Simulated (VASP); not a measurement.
# Ir2Ru (P-6m2) in VASP: relaxation of cell and atoms with PBE

Aim: the relaxation of cell and atoms of Ir2Ru with PBE.

Program: VASP 6.6.1. These are calculated values, not measurements. Logs are shortened: lines on timing, memory, paths and dates and some standing lists are left out, and cuts for length are marked.

## 1. The cell of the first run

It takes space group P-6m2 (No. 187, hexagonal). Conventional cell: a = 2.742 Å, b = 2.742 Å, c = 13.156 Å, α = 90.00°, β = 90.00°, γ = 120.00°. Within 3.5 Å of Ru (site symmetry 3m) lie 6 Ir at 2.67 to 2.69 Å and 6 Ru at 2.74 Å. Ir (site symmetry -6m2) has 12 Ir at 2.74 to 2.75 Å within 3.6 Å. Ir (site symmetry 3m) has 3 Ru at 2.67 Å and 9 Ir at 2.74 to 2.75 Å within 3.5 Å. Within 3.5 Å of Ir (site symmetry -6m2) lie 6 Ru at 2.69 Å and 6 Ir at 2.74 Å.

## 2. Relaxation of cell and atoms, PBE

INCAR reads:

```
ALGO = Fast
EDIFF = 1E-6
EDIFFG = -0.01
ENCUT = 600
GGA = PE
IBRION = 2
ISIF = 3
ISMEAR = 0
LASPH = T
LCHARG = F
LREAL = F
LWAVE = F
NELM = 100
NSW = 100
PREC = Accurate
SIGMA = 0.1
```

KPOINTS reads:

```
k-points
0
Gamma
  18 18 4
```

POSCAR reads:

```
Ir2Ru
1.0
    2.7420893000      0.0000000000      0.0000000000
   -1.3710447000      2.3747190000      0.0000000000
    0.0000000000      0.0000000000     13.1556345000
Ru Ir
2 4
Direct
    0.0000000000      0.0000000000      0.6651990000
    0.0000000000      0.0000000000      0.3348010000
    0.0000000000      0.0000000000      0.0000000000
    0.3333333000      0.6666667000      0.8290960000
    0.3333333000      0.6666667000      0.1709040000
    0.3333333000      0.6666667000      0.5000000000
```

Potentials or basis: VASP PAW PBE potentials, release 64 (Ru_pv, Ir).

On the command line:

```console
$ cat potpaw_PBE.64/Ru_pv/POTCAR potpaw_PBE.64/Ir/POTCAR > POTCAR
$ mpirun -np 1 vasp_std > vasp.out
```

OUTCAR:

```text
EDIFF = 1E-6
   EDIFFG = -0.01
   ENCUT = 600
   GGA = PE
   IBRION = 2
   ISIF = 3
   ISMEAR = 0
   LASPH = T
   LREAL = F
   NELM = 100
   NSW = 100
   PREC = Accurate

 ion  position               nearest neighbor table
   1  0.000  0.000  0.665-   4 2.67   4 2.67   4 2.67   6 2.69   6 2.69   6 2.69
   2  0.000  0.000  0.335-   5 2.67   5 2.67   5 2.67   6 2.69   6 2.69   6 2.69
   3  0.000  0.000  0.000-   4 2.75   5 2.75   4 2.75   5 2.75   4 2.75   5 2.75
   4  0.333  0.667  0.829-   1 2.67   1 2.67   1 2.67   3 2.75   3 2.75   3 2.75
   5  0.333  0.667  0.171-   2 2.67   2 2.67   2 2.67   3 2.75   3 2.75   3 2.75
   6  0.333  0.667  0.500-   1 2.69   2 2.69   1 2.69   2 2.69   1 2.69   2 2.69

  LATTYP: Found a hexagonal cell.
 ALAT       =     2.7420893000
 C/A-ratio  =     4.7976681503

  Lattice vectors:

 A1 = (   2.7420893000,   0.0000000000,   0.0000000000)
 A2 = (  -1.3710447000,   2.3747190000,   0.0000000000)
 A3 = (   0.0000000000,   0.0000000000,  13.1556345000)

Analysis of symmetry for initial positions (statically):
=====================================================================
 Subroutine PRICEL returns:
 Original cell was already a primitive cell.

 Routine SETGRP: Setting up the symmetry group for a
 hexagonal supercell.

 Subroutine GETGRP returns: Found 12 space group operations
 (whereof 12 operations were pure point group operations)
 out of a pool of 24 trial point group operations.

The static configuration has the point symmetry D_3h.

Analysis of symmetry for dynamics (positions and initial velocities):
=====================================================================
 Subroutine PRICEL returns:
 Original cell was already a primitive cell.

 Routine SETGRP: Setting up the symmetry group for a
 hexagonal supercell.

 Subroutine GETGRP returns: Found 12 space group operations
 (whereof 12 operations were pure point group operations)
 out of a pool of 24 trial point group operations.

The dynamic configuration has the point symmetry D_3h.

 Subroutine INISYM returns: Found 12 space group operations
 (whereof 12 operations are pure point group operations),
 and found     1 'primitive' translations

----------------------------------------------------------------------------------------

                                     Primitive cell

  volume of cell :      85.6654

  direct lattice vectors                    reciprocal lattice vectors
     2.742089300  0.000000000  0.000000000     0.364685424  0.210551235  0.000000000
    -1.371044700  2.374719000  0.000000000     0.000000000  0.421102455  0.000000000
     0.000000000  0.000000000 13.155634500     0.000000000  0.000000000  0.076013057

  length of vectors
     2.742089300  2.742089331 13.155634500     0.421102459  0.421102455  0.076013057

  position of ions in fractional coordinates (direct lattice)
     0.000000000  0.000000000  0.665199000
     0.000000000  0.000000000  0.334801000
     0.000000000  0.000000000  0.000000000
     0.333333300  0.666666700  0.829096000
     0.333333300  0.666666700  0.170904000
     0.333333300  0.666666700  0.500000000

  ion indices of the primitive-cell ions
   primitive index   ion index
                 1           1
                 2           2
                 3           3
                 4           4
                 5           5
                 6           6

----------------------------------------------------------------------------------------

 KPOINTS: k-points

Automatic generation of k-mesh.
 Grid dimensions read from file:
 generate k-points for:   18   18    4

 Generating k-lattice:

  Cartesian coordinates                     Fractional coordinates (reciprocal lattice)
     0.020260301  0.011697291  0.000000000     0.055555556  0.000000000  0.000000000
     0.000000000  0.023394581  0.000000000     0.000000000  0.055555556  0.000000000
     0.000000000  0.000000000  0.019003264     0.000000000  0.000000000  0.250000000

  Length of vectors
     0.023394581  0.023394581  0.019003264

  Shift w.r.t. Gamma in fractional coordinates (k-lattice)
     0.000000000  0.000000000  0.000000000

 Subroutine IBZKPT returns following result:
 ===========================================

 Found    111 irreducible k-points:

 Following reciprocal coordinates:
            Coordinates               Weight
  0.000000  0.000000  0.000000      1.000000
  0.055556  0.000000  0.000000      6.000000
  0.111111  0.000000  0.000000      6.000000
  0.166667 -0.000000  0.000000      6.000000
  0.222222 -0.000000  0.000000      6.000000
  0.277778  0.000000  0.000000      6.000000
[... 16 lines left out ...]
  0.333333  0.111111  0.000000     12.000000
  0.388889  0.111111  0.000000     12.000000
 [... further k-points ...]
   k-points           NKPTS =    111   k-points in BZ     NKDIM =    111   number of bands    NBANDS=     38
   number of dos      NEDOS =    301   number of ions     NIONS =      6
   total plane-waves  NPLWV =  62208
   dimension x,y,z NGX =    24 NGY =   24 NGZ =  108
   dimension x,y,z NGXF=    48 NGYF=   48 NGZF=  216
   ions per type =               2   4
   NGX,Y,Z   is equivalent  to a cutoff of  14.55, 14.55, 13.65 a.u.
   NGXF,Y,Z  is equivalent  to a cutoff of  29.10, 29.10, 27.30 a.u.
 SYSTEM =  unknown system
   PREC   = accura    normal or accurate (medium, high low for compatibility)
   ISTART =      0    job   : 0-new  1-cont  2-samecut
   ICHARG =      2    charge: 1-file 2-atom 10-const
   ISPIN  =      1    spin polarized calculation?
   LNONCOLLINEAR =      F non collinear calculations
   LSORBIT =      F    spin-orbit coupling
   LASPH  =      T    aspherical Exc in radial PAW
   ENCUT  =  600.0 eV  44.10 Ry    6.64 a.u.   5.48  5.48 26.28*2*pi/ulx,y,z
   NELM   =    100;   NELMIN=  2; NELMDL= -5     # of ELM steps
   EDIFF  = 0.1E-05   stopping-criterion for ELM
   LREAL  =      F    real-space projection
   EDIFFG = -.1E-01   stopping-criterion for IOM
   NSW    =    100    number of steps for IOM
   IBRION =      2    ionic relax: 0-MD 1-quasi-New 2-CG
   NFREE  =      1    steps in history (QN), initial steepest desc. (CG)
   ISIF   =      3    stress and relaxation
   ISYM   =      2    0-nonsym 1-usesym 2-fastsym
   POTIM  = 0.5000    time-step for ionic-motion
   TEBEG  =    0.0;   TEEND  =   0.0 temperature during run
   PSTRESS=    0.0 pullay stress
   NELECT =      64.0000    total number of electrons
   NUPDOWN=      -1.0000    fix difference up-down
   EMIN   =  10.00;   EMAX   =-10.00  energy-range for DOS
   EFERMI =   0.00;   METHOD = LEGACY
   ISMEAR =     0;   SIGMA  =   0.10  broadening in eV -4-tet -1-fermi 0-gaus
   EFERMI_NEDOS =   21; number of points for ismear=-14 and -15
   IALGO  =     68    algorithm
   IMIX   =      4    mixing-type and parameters
     AMIX     =   0.40;   BMIX     =  1.00
     AMIX_MAG =   1.60;   BMIX_MAG =  1.00
  volume/ion in A,a.u.               =      14.28        96.35
  Fermi-wavevector in a.u.,A,eV,Ry     =   1.485478  2.807147 30.023234  2.206645
  Thomas-Fermi vector in A             =   2.598885
   LORBIT       =      0    0 simple, 1 ext, 2 COOP (PROOUT), +10 PAW based schemes
   GGA     = PE    functional components
   LHFCALC =     F    Hartree Fock is set to
   AEXX    =    0.0000 exact exchange contribution
   IVDW    =     0    specifies the selected vdW correction
   LEPSILON=     F    determine dielectric tensor
   LRPA    =     F    only Hartree local field effects (RPA)
 conjugate gradient relaxation of ions
 non-spin polarized calculation
 RMM-DIIS sequential band-by-band and
 Gauss-broadening in eV      SIGMA  =   0.10
  energy-cutoff  :      600.00
  volume of cell :       85.67
 maximum number of plane-waves:      2927
 NGX is ok and might be reduce to    24

--------------------------------------- Ionic step        1  -------------------------------------------

 number of electron      64.0000005 magnetization

 Free energy of the ion-electron system (eV)
  ---------------------------------------------------
  ext. energy  EPLUGINS =         0.00000000
  ---------------------------------------------------
  free energy    TOTEN  =       -53.90134222 eV

  energy without entropy =      -53.87053262  energy(sigma->0) =      -53.88593742

------------------------ aborting loop because EDIFF is reached ----------------------------------------

  FORCE on cell =-STRESS in cart. coord.  units (eV):
  Direction    XX          YY          ZZ          XY          YZ          ZX
  --------------------------------------------------------------------------------------
  -------------------------------------------------------------------------------------
  Total        0.1738342      0.1738342      0.1839866     -0.0000000     -0.0000000      0.0000000
  in kB        3.2511739      3.2511739      3.4410522     -0.0000001     -0.0000000      0.0000000
  external PRESSURE =       3.3144667 kB  Pullay stress =       0.0000000 kB
[... 265 lines left out ...]
  energy  without entropy=      -53.8705397978  energy(sigma->0) =      -53.88599123

--------------------------------------- Ionic step        8  -------------------------------------------

 number of electron      64.0000005 magnetization

 Free energy of the ion-electron system (eV)
  ---------------------------------------------------
  ext. energy  EPLUGINS =         0.00000000
  ---------------------------------------------------
  free energy    TOTEN  =       -53.90145583 eV

  energy without entropy =      -53.87056826  energy(sigma->0) =      -53.88601204

 E-fermi :  10.9115     XC(G=0): -13.8875

 val. band max:       10.9076628263   @ k =   0.1111   0.0000   0.5000
 cond. band min:      10.9133342232   @ k =   0.4444  -0.0000   0.2500
 fundamental gap:      0.0056713968
 Fermi energy:        10.9114539842

 k-point     1 :       0.0000    0.0000    0.0000
  band No.  band energies     occupation
      1     -32.4500      2.00000
      2     -32.4408      2.00000
      3     -31.9714      2.00000
      4     -31.9714      2.00000
      5     -31.9712      2.00000
      6     -31.9712      2.00000
[... 973 lines left out ...]
     37      13.3672      0.00000
     38      13.5113      0.00000

 [... further k-points ...]

------------------------ aborting loop because EDIFF is reached ----------------------------------------

  FORCE on cell =-STRESS in cart. coord.  units (eV):
  Direction    XX          YY          ZZ          XY          YZ          ZX
  --------------------------------------------------------------------------------------
  -------------------------------------------------------------------------------------
  Total       -0.0158088     -0.0158088     -0.0069542      0.0000000      0.0000000     -0.0000000
  in kB       -0.2953404     -0.2953404     -0.1299180      0.0000000      0.0000000     -0.0000000
  external PRESSURE =      -0.2401996 kB  Pullay stress =       0.0000000 kB
[... 21 lines left out ...]
  FREE ENERGIE OF THE ION-ELECTRON SYSTEM (eV)
  ---------------------------------------------------
  free  energy   TOTEN  =       -53.9014558275 eV

  energy  without entropy=      -53.8705682559  energy(sigma->0) =      -53.88601204

 reached required accuracy - stopping structural energy minimisation
```

Run time: 24 min. Hardware: 1 thread of Intel Xeon 6975P-C (Granite Rapids), shared host; peak memory 0.54 GiB.

What came out:

* Free energy: -53.9015 eV
* Relaxed volume: 14.29 Å³/atom
* Relaxed cell: a = 2.743 Å, b = 2.743 Å, c = 13.161 Å, α = 90.00°, β = 90.00°, γ = 120.00°
* Space group after relaxing (to 0.1 Å): P-6m2 (No. 187)
* Energy gained by relaxing: 0.0 meV/atom
* Ionic steps: 8
* Pressure after relaxing: 0.0 GPa
* Largest force after relaxing: 0.007 eV/Å

Forces on the atoms (eV/Å):
```
Ru   0.000  0.000 -0.007
Ru   0.000  0.000  0.007
Ir   0.000  0.000  0.000
Ir   0.000  0.000 -0.001
Ir   0.000  0.000  0.001
Ir   0.000  0.000  0.000
```

The path:
| step | energy change (eV) | largest force (eV/Å) | pressure (GPa) | volume (Å³) |
| --- | --- | --- | --- | --- |
| 1 | 0.0000 | 0.0186 | 0.33 | 85.67 |
| 2 | 0.0009 | 0.0067 | -1.09 | 86.03 |
| 3 | -0.0001 | 0.0159 | 0.00 | 85.75 |
| 4 | -0.0001 | 0.0155 | -0.01 | 85.76 |
| 5 | -0.0001 | 0.0148 | 0.00 | 85.76 |
| 6 | 0.0001 | 0.0107 | -0.55 | 85.89 |
| 7 | -0.0001 | 0.0155 | -0.03 | 85.76 |
| 8 | -0.0001 | 0.0070 | -0.02 | 85.76 |

Final structure:
```yaml
crystal:
  lattice:
    - [2.74308, 0.00000, 0.00000]
    - [-1.37154, 2.37557, 0.00000]
    - [0.00000, 0.00000, 13.16073]
  atoms:
    - { symbol: Ru, position: [0.00000, 0.00000, 0.66521] }
    - { symbol: Ru, position: [0.00000, 0.00000, 0.33479] }
    - { symbol: Ir, position: [0.00000, 0.00000, 0.00000] }
    - { symbol: Ir, position: [0.33333, 0.66667, 0.82902] }
    - { symbol: Ir, position: [0.33333, 0.66667, 0.17098] }
    - { symbol: Ir, position: [0.33333, 0.66667, 0.50000] }
```

Caveat: the highest band is partly filled, so the run has too few bands; spin-orbit coupling is left out, which moves the levels of the heavy elements.
